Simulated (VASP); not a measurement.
# WC (P4/mmm) in VASP: single point with PBE

Aim: the single point of WC with PBE.

Everything below comes from runs of VASP 6.6.1. Logs are shortened: lines on timing, memory, paths and dates and some standing lists are left out, and cuts for length are marked.

**1. The cell of the first run**

Symmetry: P4/mmm, No. 123, tetragonal system. Conventional cell: a = 2.943 Å, b = 2.943 Å, c = 3.014 Å, α = 90.00°, β = 90.00°, γ = 90.00°. W (site symmetry 4/mmm) has 4 C at 2.08 Å within 2.8 Å. C (site symmetry 4/mmm) has 4 W at 2.08 Å within 2.8 Å.

The cell was generated, and may not be a known phase.

**2. Single point, PBE**

Input file INCAR:

```
SYSTEM = WC
PREC = Accurate
ENCUT = 600
EDIFF = 1E-6
ISMEAR = 0
SIGMA = 0.1
LREAL = .False.
LASPH = .True.
NELM = 120
ALGO = Normal
ISIF = 2
LWAVE = .False.
LCHARG = .True.
GGA = PE
LELF = .True.
LVHAR = .True.
NBANDS = 16
GGA_COMPAT = .False.
```

Input file KPOINTS:

```
regular mesh
0
Gamma
  6 6 6
  0 0 0
```

Input file POSCAR:

```
WC
1.0
    2.0806921106     -2.0807101241      0.0000000000
    2.0806921106      2.0807101241      0.0000000000
    0.0000000000      0.0000000000      3.0143925166
W C
1 1
Direct
    0.5000000000      0.5000000000      0.5000000000
    0.0000000000      0.0000000000      0.5000000000
```

Potentials or basis: VASP PAW PBE potentials, release 64 (W_sv, C).

Command:

```console
$ cat potpaw_PBE.64/W_sv/POTCAR potpaw_PBE.64/C/POTCAR > POTCAR
$ mpirun -np 1 vasp_std > vasp.out
```

OUTCAR:

```text
SYSTEM = WC
   PREC = Accurate
   ENCUT = 600
   EDIFF = 1E-6
   ISMEAR = 0
   LREAL = .False.
   LASPH = .True.
   NELM = 120
   ISIF = 2
   GGA = PE

 ion  position               nearest neighbor table
   1  0.500  0.500  0.500-   2 2.08   2 2.08   2 2.08   2 2.08
   2  0.000  0.000  0.500-   1 2.08   1 2.08   1 2.08   1 2.08

  LATTYP: Found a simple tetragonal cell.
 ALAT       =     2.9425557394
 C/A-ratio  =     1.0244130557

  Lattice vectors:

 A1 = (   2.0806921106,  -2.0807101241,   0.0000000000)
 A2 = (   2.0806921106,   2.0807101241,   0.0000000000)
 A3 = (   0.0000000000,   0.0000000000,   3.0143925166)

Analysis of symmetry for initial positions (statically):
=====================================================================
 Subroutine PRICEL returns:
 Original cell was already a primitive cell.

 Routine SETGRP: Setting up the symmetry group for a
 simple tetragonal supercell.

 Subroutine GETGRP returns: Found 16 space group operations
 (whereof 16 operations were pure point group operations)
 out of a pool of 16 trial point group operations.

The static configuration has the point symmetry D_4h.

Analysis of symmetry for dynamics (positions and initial velocities):
=====================================================================
 Subroutine PRICEL returns:
 Original cell was already a primitive cell.

 Routine SETGRP: Setting up the symmetry group for a
 simple tetragonal supercell.

 Subroutine GETGRP returns: Found 16 space group operations
 (whereof 16 operations were pure point group operations)
 out of a pool of 16 trial point group operations.

The dynamic configuration has the point symmetry D_4h.

 Subroutine INISYM returns: Found 16 space group operations
 (whereof 16 operations are pure point group operations),
 and found     1 'primitive' translations

----------------------------------------------------------------------------------------

                                     Primitive cell

  volume of cell :      26.1005

  direct lattice vectors                    reciprocal lattice vectors
     2.080692111 -2.080710124  0.000000000     0.240304655 -0.240302575  0.000000000
     2.080692111  2.080710124  0.000000000     0.240304655  0.240302575  0.000000000
     0.000000000  0.000000000  3.014392517     0.000000000  0.000000000  0.331741800

  length of vectors
     2.942555739  2.942555739  3.014392517     0.339840631  0.339840631  0.331741800

[... 79 lines left out ...]
   NELM   =    120;   NELMIN=  2; NELMDL= -5     # of ELM steps
   EDIFF  = 0.1E-05   stopping-criterion for ELM
   LREAL  =      F    real-space projection
   EDIFFG = 0.1E-04   stopping-criterion for IOM
   NSW    =      0    number of steps for IOM
   IBRION =     -1    ionic relax: 0-MD 1-quasi-New 2-CG
   NFREE  =      0    steps in history (QN), initial steepest desc. (CG)
   ISIF   =      2    stress and relaxation
   ISYM   =      2    0-nonsym 1-usesym 2-fastsym
   POTIM  = 0.5000    time-step for ionic-motion
   TEBEG  =    0.0;   TEEND  =   0.0 temperature during run
   PSTRESS=    0.0 pullay stress
   NELECT =      18.0000    total number of electrons
   NUPDOWN=      -1.0000    fix difference up-down
   EMIN   =  10.00;   EMAX   =-10.00  energy-range for DOS
   EFERMI =   0.00;   METHOD = LEGACY
   ISMEAR =     0;   SIGMA  =   0.10  broadening in eV -4-tet -1-fermi 0-gaus
   EFERMI_NEDOS =   21; number of points for ismear=-14 and -15
   IALGO  =     38    algorithm
   IMIX   =      4    mixing-type and parameters
     AMIX     =   0.40;   BMIX     =  1.00
     AMIX_MAG =   1.60;   BMIX_MAG =  1.00
  volume/ion in A,a.u.               =      13.05        88.07
  Fermi-wavevector in a.u.,A,eV,Ry     =   1.446381  2.733263 28.463619  2.092017
  Thomas-Fermi vector in A             =   2.564456
   LORBIT       =      0    0 simple, 1 ext, 2 COOP (PROOUT), +10 PAW based schemes
   GGA     = PE    functional components
   LHFCALC =     F    Hartree Fock is set to
   AEXX    =    0.0000 exact exchange contribution
   IVDW    =     0    specifies the selected vdW correction
   LEPSILON=     F    determine dielectric tensor
   LRPA    =     F    only Hartree local field effects (RPA)
 non-spin polarized calculation
 Gauss-broadening in eV      SIGMA  =   0.10
  energy-cutoff  :      600.00
  volume of cell :       26.10
 maximum number of plane-waves:       884
 NGX is ok and might be reduce to    24

 number of electron      18.0000001 magnetization

 Free energy of the ion-electron system (eV)
  ---------------------------------------------------
  ext. energy  EPLUGINS =         0.00000000
  ---------------------------------------------------
  free energy    TOTEN  =       -20.70733536 eV

  energy without entropy =      -20.69932934  energy(sigma->0) =      -20.70333235

 E-fermi :   8.3158     XC(G=0): -12.3288

 val. band max:        8.2822893844   @ k =   0.5000   0.3333   0.1667
 cond. band min:       8.3184199532   @ k =   0.0000   0.0000   0.3333
 fundamental gap:      0.0361305688
 Fermi energy:         8.3157530306

 k-point     1 :       0.0000    0.0000    0.0000
  band No.  band energies     occupation
      1     -66.1039      2.00000
      2     -30.1824      2.00000
      3     -30.1822      2.00000
      4     -30.0741      2.00000
      5      -5.3653      2.00000
      6       4.2466      2.00000
[... 433 lines left out ...]
      3     -30.2821      2.00000
      4     -30.0919      2.00000
      5      -0.9901      2.00000
      6       0.8164      2.00000
[... 8 lines left out ...]
     15      20.3074      0.00000
     16      22.8628      0.00000

 [... further k-points ...]

------------------------ aborting loop because EDIFF is reached ----------------------------------------

  FORCE on cell =-STRESS in cart. coord.  units (eV):
  Direction    XX          YY          ZZ          XY          YZ          ZX
  --------------------------------------------------------------------------------------
  -------------------------------------------------------------------------------------
  Total        0.1198318      0.1198338     -0.0033586      0.0000000      0.0000000     -0.0000000
  in kB        7.3558579      7.3559852     -0.2061698      0.0000000      0.0000000     -0.0000000
  external PRESSURE =       4.8352244 kB  Pullay stress =       0.0000000 kB

 VOLUME and BASIS-vectors are now :
 -----------------------------------------------------------------------------
  energy-cutoff  :      600.00
  volume of cell :       26.10
      direct lattice vectors                 reciprocal lattice vectors
     2.080692111 -2.080710124  0.000000000     0.240304655 -0.240302575  0.000000000
     2.080692111  2.080710124  0.000000000     0.240304655  0.240302575  0.000000000
     0.000000000  0.000000000  3.014392517     0.000000000  0.000000000  0.331741800

 POSITION                                       TOTAL-FORCE (eV/Angst)
 -----------------------------------------------------------------------------------
      2.08069      0.00000      1.50720         0.000000      0.000000      0.000000
      0.00000      0.00000      1.50720        -0.000000     -0.000000      0.000000
 -----------------------------------------------------------------------------------
    total drift:                               -0.000000     -0.000000     -0.000000

  FREE ENERGIE OF THE ION-ELECTRON SYSTEM (eV)
  ---------------------------------------------------
  free  energy   TOTEN  =       -20.7073353621 eV

  energy  without entropy=      -20.6993293415  energy(sigma->0) =      -20.70333235
```

stdout:

```text
POSCAR found type information on POSCAR W C
 POSCAR found :  2 types and       2 ions
 scaLAPACK will be used
 LDA part: xc-table for (Slater+PW92), standard interpolation
 POSCAR, INCAR and KPOINTS ok, starting setup
 FFT: planning ... GRIDC
 FFT: planning ... GRID_SOFT
 FFT: planning ... GRID
 WAVECAR not read
 entering main loop
```

Run time: 27 s. Hardware: 1 thread of Intel Xeon 8481C, shared host; peak memory 0.15 GiB.

What came out:

| Quantity | Value |
| --- | --- |
| Free energy | -20.7073 eV |
| Pressure | 0.5 GPa |
| Band gap on the k mesh | zero (bands 9 and 10 overlap by 2.79 eV) |

Caveat: spin-orbit coupling is left out, which moves the levels of the heavy elements.

The gap in the log of VASP goes by the Fermi energy; the results here count the filled bands.